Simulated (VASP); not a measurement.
# Al in VASP: single point with PBE+D3(BJ)

Aim: the single point of Al with PBE+D3(BJ).

All numbers are computed with VASP 6.6.1; they aren't measurements. Logs are shortened: lines on timing, memory, paths and dates and some standing lists are left out, and cuts for length are marked.

## 1. The cell of the first run

The cell holds a slab with vacuum, 12 atoms: a = 4.811 Å, b = 4.811 Å, c = 32.522 Å, α = 90.00°, β = 90.00°, γ = 120.00°.

## 2. Single point, PBE+D3(BJ)

The input, INCAR:

```
SYSTEM = Al
PREC = Accurate
ENCUT = 400
EDIFF = 1E-6
ISMEAR = 1
SIGMA = 0.1
LREAL = .False.
LASPH = .True.
NELM = 120
ALGO = Normal
ISIF = 2
LWAVE = .False.
LCHARG = .False.
LDIPOL = .True.
IDIPOL = 3
DIPOL = 0.5 0.5 0.703
GGA = PE
IVDW = 12
NBANDS = 30
GGA_COMPAT = .False.
NELMDL = -8
```

The input, KPOINTS:

```
regular mesh
0
Gamma
  9 9 1
  0 0 0
```

The input, POSCAR:

```
Al
1.0
    4.8111003647      0.0000000000      0.0000000000
   -2.4055501824      4.1665351360      0.0000000000
    0.0000000000      0.0000000000     32.5222322153
Al
12
Direct
    0.0000000000      0.0000000000      0.5992726497
    0.3333333333      0.6666666667      0.5842498543
    0.6666666667      0.3333333333      0.5921007480
    0.3380650729      0.9978600290      0.6672094135
    0.6597949561      0.6619349271      0.6672094135
    0.0021399710      0.3402050439      0.6672094135
    0.6667594778      1.0001053556      0.7405370144
   -0.0001053556      0.6666541222      0.7405370144
    0.3333458778      0.3332405222      0.7405370144
    0.0000000000      0.0000000000      0.8138449179
    0.3333333333      0.6666666667      0.8141605201
    0.6666666667      0.3333333333      0.8137423425
```

Potentials or basis: VASP PAW PBE potentials, release 64 (Al).

On the command line:

```
> cat potpaw_PBE.64/Al/POTCAR > POTCAR
> mpirun -np 1 vasp_std > vasp.out
```

OUTCAR:

```text
SYSTEM = Al
   PREC = Accurate
   ENCUT = 400
   EDIFF = 1E-6
   ISMEAR = 1
   LREAL = .False.
   LASPH = .True.
   NELM = 120
   ISIF = 2
   GGA = PE
   IVDW = 12
   NELMDL = -8
 IVDW          = 12

 ion  position               nearest neighbor table
   1  0.000  0.000  0.599-   5 2.75   4 2.75   6 2.75   3 2.79   3 2.79   3 2.79   2 2.82   2 2.82
                             2 2.82
   2  0.333  0.667  0.584-   3 2.79   3 2.79   3 2.79   1 2.82   1 2.82   1 2.82   4 3.13   6 3.13
                             5 3.13
   3  0.667  0.333  0.592-   1 2.79   1 2.79   1 2.79   2 2.79   2 2.79   2 2.79   6 2.92   4 2.92
                             5 2.92
   4  0.338  0.998  0.667-   6 2.74   5 2.74   1 2.75   6 2.77   5 2.77   5 2.83   6 2.83   7 2.86
                             8 2.88   9 2.89   3 2.92   2 3.13
   5  0.660  0.662  0.667-   6 2.74   4 2.74   1 2.75   4 2.77   6 2.77   4 2.83   6 2.83   9 2.86
                             7 2.88   8 2.89   3 2.92   2 3.13
   6  0.002  0.340  0.667-   5 2.74   4 2.74   1 2.75   4 2.77   5 2.77   5 2.83   4 2.83   8 2.86
                             9 2.88   7 2.89   3 2.92   2 3.13
   7  0.667  0.000  0.741-   8 2.78   9 2.78   9 2.78   8 2.78   8 2.78   9 2.78   4 2.86  12 2.87
                            10 2.87   5 2.88  11 2.88   6 2.89
   8  1.000  0.667  0.741-   9 2.78   7 2.78   9 2.78   7 2.78   7 2.78   9 2.78   6 2.86  12 2.87
                            10 2.87   4 2.88  11 2.88   5 2.89
   9  0.333  0.333  0.741-   8 2.78   7 2.78   7 2.78   8 2.78   7 2.78   8 2.78   5 2.86  12 2.87
                            10 2.87   6 2.88  11 2.88   4 2.89
  10  0.000  0.000  0.814-  12 2.78  12 2.78  12 2.78  11 2.78  11 2.78  11 2.78   9 2.87   7 2.87
                             8 2.87
  11  0.333  0.667  0.814-  10 2.78  10 2.78  10 2.78  12 2.78  12 2.78  12 2.78   8 2.88   7 2.88
                             9 2.88
  12  0.667  0.333  0.814-  10 2.78  10 2.78  10 2.78  11 2.78  11 2.78  11 2.78   7 2.87   8 2.87
                             9 2.87

  LATTYP: Found a hexagonal cell.
 ALAT       =     4.8111003647
 C/A-ratio  =     6.7598324188

  Lattice vectors:

 A1 = (   4.8111003647,   0.0000000000,   0.0000000000)
 A2 = (  -2.4055501824,   4.1665351360,   0.0000000000)
 A3 = (   0.0000000000,   0.0000000000,  32.5222322153)

Analysis of symmetry for initial positions (statically):
=====================================================================
 Subroutine PRICEL returns:
 Original cell was already a primitive cell.

 Routine SETGRP: Setting up the symmetry group for a
 hexagonal supercell.

 Subroutine GETGRP returns: Found  3 space group operations
 (whereof  3 operations were pure point group operations)
 out of a pool of 24 trial point group operations.

The static configuration has the point symmetry C_3 .

Analysis of symmetry for dynamics (positions and initial velocities):
=====================================================================
 Subroutine PRICEL returns:
 Original cell was already a primitive cell.

 Routine SETGRP: Setting up the symmetry group for a
 hexagonal supercell.

 Subroutine GETGRP returns: Found  3 space group operations
 (whereof  3 operations were pure point group operations)
 out of a pool of 24 trial point group operations.

The dynamic configuration has the point symmetry C_3 .

 Subroutine INISYM returns: Found  3 space group operations
 (whereof  3 operations are pure point group operations),
 and found     1 'primitive' translations

----------------------------------------------------------------------------------------

                                     Primitive cell

  volume of cell :     651.9283

  direct lattice vectors                    reciprocal lattice vectors
     4.811100365  0.000000000  0.000000000     0.207852658  0.120003788  0.000000000
    -2.405550182  4.166535136  0.000000000     0.000000000  0.240007576  0.000000000
     0.000000000  0.000000000 32.522232215     0.000000000  0.000000000  0.030748197

  length of vectors
     4.811100365  4.811100365 32.522232215     0.240007576  0.240007576  0.030748197

  position of ions in fractional coordinates (direct lattice)
     0.000000000  0.000000000  0.599272650
     0.333333333  0.666666667  0.584249854
[... 49 lines left out ...]

 Found     15 irreducible k-points:

 Following reciprocal coordinates:
            Coordinates               Weight
  0.000000  0.000000  0.000000      1.000000
  0.111111 -0.000000  0.000000      6.000000
  0.222222  0.000000  0.000000      6.000000
  0.333333  0.000000  0.000000      6.000000
  0.444444  0.000000  0.000000      6.000000
  0.111111  0.111111  0.000000      6.000000
  0.222222  0.111111  0.000000      6.000000
 -0.222222  0.333333  0.000000      6.000000
  0.333333  0.111111  0.000000      6.000000
 -0.333333  0.444444  0.000000      6.000000
  0.444444  0.111111  0.000000      6.000000
  0.222222  0.222222  0.000000      6.000000
  0.333333  0.222222  0.000000      6.000000
 -0.333333 -0.444444  0.000000      6.000000
  0.333333  0.333333  0.000000      2.000000
   k-points           NKPTS =     15   k-points in BZ     NKDIM =     15   number of bands    NBANDS=     30
   number of dos      NEDOS =    301   number of ions     NIONS =     12
   total plane-waves  NPLWV = 221184
   dimension x,y,z NGX =    32 NGY =   32 NGZ =  216
   dimension x,y,z NGXF=    64 NGYF=   64 NGZF=  432
   ions per type =              12
   NGX,Y,Z   is equivalent  to a cutoff of  11.06, 11.06, 11.04 a.u.
   NGXF,Y,Z  is equivalent  to a cutoff of  22.11, 22.11, 22.08 a.u.
 SYSTEM =  Al
   PREC   = accura    normal or accurate (medium, high low for compatibility)
   ISTART =      0    job   : 0-new  1-cont  2-samecut
   ICHARG =      2    charge: 1-file 2-atom 10-const
   ISPIN  =      1    spin polarized calculation?
   LNONCOLLINEAR =      F non collinear calculations
   LSORBIT =      F    spin-orbit coupling
   LASPH  =      T    aspherical Exc in radial PAW
   ENCUT  =  400.0 eV  29.40 Ry    5.42 a.u.   7.85  7.85 53.04*2*pi/ulx,y,z
   NELM   =    120;   NELMIN=  2; NELMDL= -8     # of ELM steps
   EDIFF  = 0.1E-05   stopping-criterion for ELM
   LREAL  =      F    real-space projection
   EDIFFG = 0.1E-04   stopping-criterion for IOM
   NSW    =      0    number of steps for IOM
   IBRION =     -1    ionic relax: 0-MD 1-quasi-New 2-CG
   NFREE  =      0    steps in history (QN), initial steepest desc. (CG)
   ISIF   =      2    stress and relaxation
   ISYM   =      2    0-nonsym 1-usesym 2-fastsym
   POTIM  = 0.5000    time-step for ionic-motion
   TEBEG  =    0.0;   TEEND  =   0.0 temperature during run
   PSTRESS=    0.0 pullay stress
   NELECT =      36.0000    total number of electrons
   NUPDOWN=      -1.0000    fix difference up-down
   EMIN   =  10.00;   EMAX   =-10.00  energy-range for DOS
   EFERMI =   0.00;   METHOD = LEGACY
   ISMEAR =     1;   SIGMA  =   0.10  broadening in eV -4-tet -1-fermi 0-gaus
   EFERMI_NEDOS =   21; number of points for ismear=-14 and -15
   IALGO  =     38    algorithm
   IMIX   =      4    mixing-type and parameters
     AMIX     =   0.40;   BMIX     =  1.00
     AMIX_MAG =   1.60;   BMIX_MAG =  1.00
  volume/ion in A,a.u.               =      54.33       366.62
  Fermi-wavevector in a.u.,A,eV,Ry     =   0.623413  1.178079  5.287816  0.388644
  Thomas-Fermi vector in A             =   1.683611
   LORBIT       =      0    0 simple, 1 ext, 2 COOP (PROOUT), +10 PAW based schemes
   GGA     = PE    functional components
   LHFCALC =     F    Hartree Fock is set to
   AEXX    =    0.0000 exact exchange contribution
   IVDW    =    12    specifies the selected vdW correction
   LEPSILON=     F    determine dielectric tensor
   LRPA    =     F    only Hartree local field effects (RPA)
 non-spin polarized calculation
 Methfessel and Paxton  Order N= 1 SIGMA  =   0.10
  energy-cutoff  :      400.00
  volume of cell :      651.93
 maximum number of plane-waves:     11891
   NGX = 15   NGY = 15   NGZ =107

 dipolmoment           0.000000      0.000000      0.077906 electrons x Angstroem

 number of electron      36.0000000 magnetization

 dipolmoment           0.000000      0.000000     -0.002164 electrons x Angstroem

 Free energy of the ion-electron system (eV)
  ---------------------------------------------------
  ext. energy  EPLUGINS =         0.00000000
  ---------------------------------------------------
  free energy    TOTEN  =       -42.61104697 eV

  energy without entropy =      -42.61372952  energy(sigma->0) =      -42.61194115

 E-fermi :  -0.3859     XC(G=0):  -3.6322

 val. band max:       -0.3992762929   @ k =   0.1111   0.1111   0.0000
 cond. band min:      -0.3520471778   @ k =   0.3333   0.3333   0.0000
 fundamental gap:      0.0472291151
 Fermi energy:        -0.3858551279

 k-point     1 :       0.0000    0.0000    0.0000
  band No.  band energies     occupation
      1     -11.3717      2.00000
      2     -10.3223      2.00000
      3      -8.7969      2.00000
      4      -6.7639      2.00000
      5      -4.2122      2.00000
      6      -3.2725      2.00000
[... 484 lines left out ...]
     29       3.8028      0.00000
     30       3.8144      0.00000

------------------------ aborting loop because EDIFF is reached ----------------------------------------

 vacuum level on the upper side and lower side of the slab       (xc-potential included)        -0.036        -0.016

 Edisp (eV)   -3.16307

 E8    (eV) :    -1.4644

  FORCE on cell =-STRESS in cart. coord.  units (eV):
  Direction    XX          YY          ZZ          XY          YZ          ZX
  --------------------------------------------------------------------------------------
  -------------------------------------------------------------------------------------
  Total      -1.47846    -1.47846    -1.64086    -0.00000     0.00000     0.00000
  in kB      -3.63347    -3.63347    -4.03257    -0.00000     0.00000     0.00000
  external pressure =       -3.77 kB  Pullay stress =        0.00 kB

 VOLUME and BASIS-vectors are now :
 -----------------------------------------------------------------------------
  energy-cutoff  :      400.00
  volume of cell :      651.93
      direct lattice vectors                 reciprocal lattice vectors
     4.811100365  0.000000000  0.000000000     0.207852658  0.120003788  0.000000000
    -2.405550182  4.166535136  0.000000000     0.000000000  0.240007576  0.000000000
     0.000000000  0.000000000 32.522232215     0.000000000  0.000000000  0.030748197

 POSITION                                       TOTAL-FORCE (eV/Angst)
 -----------------------------------------------------------------------------------
      0.00000      0.00000     19.48968        -0.000000     -0.000000     -0.408276
     -0.00000      2.77769     19.00111        -0.000000     -0.000000      0.487679
      2.40555      1.38885     19.25644        -0.000000     -0.000000      0.168527
     -0.77394      4.15762     21.69914        -0.007684      0.006841     -0.014653
      1.58202      2.75798     21.69914         0.009767      0.003234     -0.014653
     -0.80808      1.41748     21.69914        -0.002083     -0.010075     -0.014653
      3.20759      0.00044     24.08392         0.009470     -0.003482     -0.027387
      3.20692      2.77764     24.08392        -0.001720      0.009942     -0.027387
      0.80213      1.38846     24.08392        -0.007750     -0.006461     -0.027387
      0.00000      0.00000     26.46805        -0.000000     -0.000000     -0.066392
     -0.00000      2.77769     26.47832        -0.000000     -0.000000     -0.028216
      2.40555      1.38885     26.46472        -0.000000     -0.000000     -0.027203
 -----------------------------------------------------------------------------------
    total drift:                                0.000000      0.000000     -0.000002

  FREE ENERGIE OF THE ION-ELECTRON SYSTEM (eV)
  ---------------------------------------------------
  free  energy   TOTEN  =       -45.7741148057 eV

  energy  without entropy=      -45.7767973594  energy(sigma->0) =      -45.77500899

 vacuum level on the upper side and lower side of the slab         3.640         3.660
```

Wall time 8.4 min (1 thread of Intel Xeon (Emerald Rapids), shared host); peak memory 0.56 GiB.

What came out:

```
Free energy                : -45.7741 eV
Largest force              : 0.488 eV/Å
Band gap on the k mesh     : zero (bands 18 and 19 overlap by 1.50 eV)
Dispersion energy per atom : -0.264 eV
```

Forces on the atoms (eV/Å):
```
Al   0.000  0.000 -0.408
Al   0.000  0.000  0.488
Al   0.000  0.000  0.169
Al  -0.008  0.007 -0.015
Al   0.010  0.003 -0.015
Al  -0.002 -0.010 -0.015
Al   0.009 -0.003 -0.027
Al  -0.002  0.010 -0.027
Al  -0.008 -0.006 -0.027
Al   0.000  0.000 -0.066
Al   0.000  0.000 -0.028
Al   0.000  0.000 -0.027
```

The gap in the log of VASP goes by the Fermi energy; the results here count the filled bands.